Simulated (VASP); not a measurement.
Write the native input for VASP 6.6.1 that does the following.

* Task: single point
* Functional: LDA
* Potentials or basis: VASP PAW PBE potentials, release 64 (Lu)
* Cutoff: 520 eV
* k mesh: 14 × 14 × 14
* Occupations: fermi-dirac, width 0.1 eV
* Spin: no spin polarisation
* Dipole correction: no
* Further INCAR settings: ALGO = Normal; EDIFF = 1e-06; NBANDS = 18

The structure of Lu lies in POSCAR:

```
Lu
1.0
   -1.7231807615      1.7231807615      1.7231807615
    1.7231807615     -1.7231807615      1.7231807615
    1.7231807615      1.7231807615     -1.7231807615
Lu
1
Direct
    0.0000000000      0.0000000000      0.0000000000
```

This isn't the form of Lu at room conditions, which is hcp.

These files were run (other wordings do the same):

INCAR

```
SYSTEM = Lu
  PREC = Accurate
  ENCUT = 520
  EDIFF = 1E-6
  ISMEAR = -1
  SIGMA = 0.1
  LREAL = .False.
  LASPH = .True.
  NELM = 60
  ALGO = Normal
  ISIF = 2
  LWAVE = .False.
  LCHARG = .False.
  GGA = CA
  NBANDS = 18
```

KPOINTS

```
regular mesh
0
Gamma
  14 14 14
  0 0 0
```

Potentials or basis: VASP PAW PBE potentials, release 64 (Lu).

Run with:

```console
$ cat potpaw_PBE.64/Lu/POTCAR > POTCAR
$ mpirun -np 1 vasp_std > vasp.out
```

Results of the run:

```yaml
Pressure: 19.2 GPa
Band_gap_on_the_k_mesh: zero (an odd number of electrons rules out a gap without spin polarisation)
```

Caveat: the cell stands under pressure; the PAW data sets were made with another functional, which shifts forces and pressure a little; spin-orbit coupling is left out, which moves the levels of the heavy elements.

It took 52 s on 1 thread of AMD EPYC 7R43 64-Core Processor (Zen 3), with other jobs on the host, peak memory 0.13 GiB.
